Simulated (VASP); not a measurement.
# BiIr (zincblende type) (F-43m) in VASP: a series of runs

Runs on BiIr (zincblende type). Level: PBE. Tasks: electric field gradients.

Program: VASP 6.6.1. These are calculated values, not measurements. Logs are shortened: lines on timing, memory, paths and dates and some standing lists are left out, and cuts for length are marked.

**1. The cell of the first run**

Symmetry: F-43m, No. 216, cubic system. The conventional cell has a = 6.010 Å, b = 6.010 Å, c = 6.010 Å, α = 90.00°, β = 90.00°, γ = 90.00°. Within 3.4 Å of Ir (site symmetry -43m) lie 4 Bi at 2.60 Å. Within 3.4 Å of Bi (site symmetry -43m) lie 4 Ir at 2.60 Å.

**2. Electric field gradients, PBE (27.14 Å³/atom)**

Contents of INCAR:

```
  ALGO = Normal
  EDIFF = 1E-8
  ENCUT = 520
  GGA = PE
  ISIF = 2
  ISMEAR = -1
  LASPH = T
  LCHARG = F
  LEFG = T
  LREAL = F
  LWAVE = F
  NBANDS = 19
  NELM = 100
  PREC = Accurate
  SIGMA = 0.03
```

Contents of KPOINTS:

```
k-points
0
Gamma
  11 11 11
```

Contents of POSCAR:

```
BiIr
1.0
    0.0000000000      3.0050435135      3.0050435135
    3.0050435135      0.0000000000      3.0050435135
    3.0050435135      3.0050435135      0.0000000000
Ir Bi
1 1
Direct
    0.0000000000      0.0000000000      0.0000000000
    0.2500000000      0.2500000000      0.2500000000
```

Potentials or basis: VASP PAW PBE potentials, release 64 (Ir, Bi_d).

On the command line:

```bash
> cat potpaw_PBE.64/Ir/POTCAR potpaw_PBE.64/Bi_d/POTCAR > POTCAR
> mpirun -np 1 vasp_std > vasp.out
```

OUTCAR:

```text
EDIFF = 1E-8
   ENCUT = 520
   GGA = PE
   ISIF = 2
   ISMEAR = -1
   LASPH = T
   LREAL = F
   NELM = 100
   PREC = Accurate

 ion  position               nearest neighbor table
   1  0.000  0.000  0.000-   2 2.60   2 2.60   2 2.60   2 2.60
   2  0.250  0.250  0.250-   1 2.60   1 2.60   1 2.60   1 2.60

  LATTYP: Found a face centered cubic cell.
 ALAT       =     6.0100870270

  Lattice vectors:

 A1 = (   0.0000000000,   3.0050435135,   3.0050435135)
 A2 = (   3.0050435135,   0.0000000000,   3.0050435135)
 A3 = (   3.0050435135,   3.0050435135,   0.0000000000)

Analysis of symmetry for initial positions (statically):
=====================================================================
 Subroutine PRICEL returns:
 Original cell was already a primitive cell.

 Routine SETGRP: Setting up the symmetry group for a
 face centered cubic supercell.

 Subroutine GETGRP returns: Found 24 space group operations
 (whereof 24 operations were pure point group operations)
 out of a pool of 48 trial point group operations.

The static configuration has the point symmetry T_d .

Analysis of symmetry for dynamics (positions and initial velocities):
=====================================================================
 Subroutine PRICEL returns:
 Original cell was already a primitive cell.

 Routine SETGRP: Setting up the symmetry group for a
 face centered cubic supercell.

 Subroutine GETGRP returns: Found 24 space group operations
 (whereof 24 operations were pure point group operations)
 out of a pool of 48 trial point group operations.

The dynamic configuration has the point symmetry T_d .

 Subroutine INISYM returns: Found 24 space group operations
 (whereof 24 operations are pure point group operations),
 and found     1 'primitive' translations

----------------------------------------------------------------------------------------

                                     Primitive cell

  volume of cell :      54.2728

  direct lattice vectors                    reciprocal lattice vectors
     0.000000000  3.005043513  3.005043513    -0.166386942  0.166386942  0.166386942
     3.005043513  0.000000000  3.005043513     0.166386942 -0.166386942  0.166386942
     3.005043513  3.005043513  0.000000000     0.166386942  0.166386942 -0.166386942

  length of vectors
     4.249773292  4.249773292  4.249773292     0.288190637  0.288190637  0.288190637

  position of ions in fractional coordinates (direct lattice)
     0.000000000  0.000000000  0.000000000
     0.250000000  0.250000000  0.250000000

  ion indices of the primitive-cell ions
   primitive index   ion index
                 1           1
                 2           2

----------------------------------------------------------------------------------------

 KPOINTS: k-points

Automatic generation of k-mesh.
 Grid dimensions read from file:
 generate k-points for:   11   11   11

 Generating k-lattice:

  Cartesian coordinates                     Fractional coordinates (reciprocal lattice)
    -0.015126086  0.015126086  0.015126086     0.090909091  0.000000000  0.000000000
     0.015126086 -0.015126086  0.015126086     0.000000000  0.090909091  0.000000000
     0.015126086  0.015126086 -0.015126086     0.000000000  0.000000000  0.090909091

  Length of vectors
     0.026199149  0.026199149  0.026199149

  Shift w.r.t. Gamma in fractional coordinates (k-lattice)
     0.000000000  0.000000000  0.000000000

 Subroutine IBZKPT returns following result:
 ===========================================

 Found     56 irreducible k-points:

 Following reciprocal coordinates:
            Coordinates               Weight
  0.000000  0.000000  0.000000      1.000000
  0.090909  0.000000  0.000000      8.000000
  0.181818  0.000000  0.000000      8.000000
  0.272727  0.000000  0.000000      8.000000
  0.363636  0.000000  0.000000      8.000000
  0.454545  0.000000  0.000000      8.000000
[... 16 lines left out ...]
 -0.272727  0.181818  0.000000     24.000000
 -0.181818  0.181818  0.000000     12.000000
 [... further k-points ...]
   k-points           NKPTS =     56   k-points in BZ     NKDIM =     56   number of bands    NBANDS=     19
   number of dos      NEDOS =    301   number of ions     NIONS =      2
   total plane-waves  NPLWV =  32768
   dimension x,y,z NGX =    32 NGY =   32 NGZ =   32
   dimension x,y,z NGXF=    64 NGYF=   64 NGZF=   64
   ions per type =               1   1
   NGX,Y,Z   is equivalent  to a cutoff of  12.52, 12.52, 12.52 a.u.
   NGXF,Y,Z  is equivalent  to a cutoff of  25.04, 25.04, 25.04 a.u.
 SYSTEM =  unknown system
   PREC   = accura    normal or accurate (medium, high low for compatibility)
   ISTART =      0    job   : 0-new  1-cont  2-samecut
   ICHARG =      2    charge: 1-file 2-atom 10-const
   ISPIN  =      1    spin polarized calculation?
   LNONCOLLINEAR =      F non collinear calculations
   LSORBIT =      F    spin-orbit coupling
   LASPH  =      T    aspherical Exc in radial PAW
   ENCUT  =  520.0 eV  38.22 Ry    6.18 a.u.   7.90  7.90  7.90*2*pi/ulx,y,z
   NELM   =    100;   NELMIN=  2; NELMDL= -5     # of ELM steps
   EDIFF  = 0.1E-07   stopping-criterion for ELM
   LREAL  =      F    real-space projection
   EDIFFG = 0.1E-06   stopping-criterion for IOM
   NSW    =      0    number of steps for IOM
   IBRION =     -1    ionic relax: 0-MD 1-quasi-New 2-CG
   NFREE  =      0    steps in history (QN), initial steepest desc. (CG)
   ISIF   =      2    stress and relaxation
   ISYM   =      2    0-nonsym 1-usesym 2-fastsym
   POTIM  = 0.5000    time-step for ionic-motion
   TEBEG  =    0.0;   TEEND  =   0.0 temperature during run
   PSTRESS=    0.0 pullay stress
   NELECT =      24.0000    total number of electrons
   NUPDOWN=      -1.0000    fix difference up-down
   EMIN   =  10.00;   EMAX   =-10.00  energy-range for DOS
   EFERMI =   0.00;   METHOD = LEGACY
   ISMEAR =    -1;   SIGMA  =   0.03  broadening in eV -4-tet -1-fermi 0-gaus
   EFERMI_NEDOS =   21; number of points for ismear=-14 and -15
   IALGO  =     38    algorithm
   IMIX   =      4    mixing-type and parameters
     AMIX     =   0.40;   BMIX     =  1.00
     AMIX_MAG =   1.60;   BMIX_MAG =  1.00
  volume/ion in A,a.u.               =      27.14       183.13
  Fermi-wavevector in a.u.,A,eV,Ry     =   1.247243  2.356948 21.165435  1.555616
  Thomas-Fermi vector in A             =   2.381384
   LORBIT       =      0    0 simple, 1 ext, 2 COOP (PROOUT), +10 PAW based schemes
   GGA     = PE    functional components
[... 5 lines left out ...]
 non-spin polarized calculation
  energy-cutoff  :      520.00
  volume of cell :       54.27
 maximum number of plane-waves:      1476
   NGX = 15   NGY = 15   NGZ = 15

 number of electron      24.0000003 magnetization

 Free energy of the ion-electron system (eV)
  ---------------------------------------------------
  ext. energy  EPLUGINS =         0.00000000
  ---------------------------------------------------
  free energy    TOTEN  =       -11.37871790 eV

  energy without entropy =      -11.37404961  energy(sigma->0) =      -11.37638375

 E-fermi :   5.8871     XC(G=0): -10.2244

 val. band max:        5.8695527175   @ k =  -0.3636   0.2727   0.0000
 cond. band min:       5.9075140614   @ k =   0.3636   0.2727   0.0000
 fundamental gap:      0.0379613440
 Fermi energy:         5.8870542458

 k-point     1 :       0.0000    0.0000    0.0000
  band No.  band energies     occupation
      1     -16.7636      2.00000
      2     -16.7636      2.00000
      3     -16.7636      2.00000
      4     -16.7113      2.00000
      5     -16.7113      2.00000
      6      -6.3953      2.00000
[... 11 lines left out ...]
     18      12.8133      0.00000
     19      14.2363      0.00000

 k-point     2 :       0.0909    0.0000    0.0000
  band No.  band energies     occupation
      1     -16.7650      2.00000
      2     -16.7635      2.00000
      3     -16.7635      2.00000
      4     -16.7106      2.00000
      5     -16.7106      2.00000
      6      -6.3243      2.00000
[... 11 lines left out ...]
     18      13.1131      0.00000
     19      15.0766      0.00000

 k-point     3 :       0.1818    0.0000    0.0000
  band No.  band energies     occupation
      1     -16.7688      2.00000
      2     -16.7633      2.00000
      3     -16.7633      2.00000
      4     -16.7089      2.00000
      5     -16.7089      2.00000
      6      -6.1251      2.00000
[... 434 lines left out ...]
      1     -16.7757      2.00000
      2     -16.7652      2.00000
      3     -16.7628      2.00000
      4     -16.7049      2.00000
      5     -16.7048      2.00000
      6      -5.4758      2.00000
[... 11 lines left out ...]
     18      14.8317      0.00000
     19      16.7594      0.00000

 k-point    24 :      -0.1818    0.1818    0.0000
  band No.  band energies     occupation
      1     -16.7736      2.00000
      2     -16.7638      2.00000
      3     -16.7633      2.00000
      4     -16.7069      2.00000
      5     -16.7057      2.00000
      6      -5.7444      2.00000
[... 11 lines left out ...]
     18      14.1189      0.00000
     19      16.2969      0.00000

 [... further k-points ...]
[... 5 lines left out ...]
  --------------------------------------------------------------------------------------
  -------------------------------------------------------------------------------------
  Total        2.0853608      2.0853608      2.0853608     -0.0000000      0.0000000     -0.0000000
  in kB       61.5615442     61.5615442     61.5615442     -0.0000000      0.0000000     -0.0000000
  external PRESSURE =      61.5615442 kB  Pullay stress =       0.0000000 kB

 VOLUME and BASIS-vectors are now :
 -----------------------------------------------------------------------------
  energy-cutoff  :      520.00
  volume of cell :       54.27
      direct lattice vectors                 reciprocal lattice vectors
     0.000000000  3.005043513  3.005043513    -0.166386942  0.166386942  0.166386942
     3.005043513  0.000000000  3.005043513     0.166386942 -0.166386942  0.166386942
     3.005043513  3.005043513  0.000000000     0.166386942  0.166386942 -0.166386942

 POSITION                                       TOTAL-FORCE (eV/Angst)
 -----------------------------------------------------------------------------------
      0.00000      0.00000      0.00000         0.000000      0.000000      0.000000
      1.50252      1.50252      1.50252        -0.000000     -0.000000     -0.000000
 -----------------------------------------------------------------------------------
    total drift:                                0.000000      0.000000      0.000000

  FREE ENERGIE OF THE ION-ELECTRON SYSTEM (eV)
  ---------------------------------------------------
  free  energy   TOTEN  =       -11.3787179005 eV

  energy  without entropy=      -11.3740496082  energy(sigma->0) =      -11.37638375

 Electric field gradients (V/A^2)
---------------------------------------------------------------------
 ion       V_xx      V_yy      V_zz      V_xy      V_xz      V_yz
---------------------------------------------------------------------
   1      -0.000    -0.000    -0.000    -0.000    -0.000    -0.000
   2      -0.000    -0.000     0.000     0.001     0.001     0.001
---------------------------------------------------------------------

 Electric field gradients after diagonalization (V/A^2)
 (convention: |V_zz| > |V_xx| > |V_yy|)
----------------------------------------------------------------------
 ion       V_xx      V_yy      V_zz     asymmetry (V_yy - V_xx)/ V_zz
----------------------------------------------------------------------
   1       0.000     0.000    -0.000       0.000
   2      -0.001    -0.001     0.002       0.000
----------------------------------------------------------------------

           NMR quadrupolar parameters

 Cq : quadrupolar parameter    Cq=e*Q*V_zz/h
 eta: asymmetry parameters     (V_yy - V_xx)/ V_zz
 Q  : nuclear electric quadrupole moment in mb (millibarn)
----------------------------------------------------------------------
 ion       Cq(MHz)       eta       Q (mb)
----------------------------------------------------------------------
   1      -0.000       0.000       1.000
   2       0.000       0.000       1.000
----------------------------------------------------------------------
```

It took 38 s on 1 thread of Intel Xeon 8481C, shared host; peak memory 0.21 GiB.

What came out:

```yaml
Free_energy: -11.3787 eV
Pressure: 6.2 GPa
Band_gap_on_the_k_mesh: zero (bands 12 and 13 overlap by 3.25 eV)
Largest_electric_field_gradient_by_atom: under 0.05 V/Å² on every atom
```

Caveat: the cell stands under pressure; spin-orbit coupling is left out, which moves the levels of the heavy elements.

(Continued in part 2 of 2.)

The gap in the log of VASP goes by the Fermi energy; the results here count the filled bands.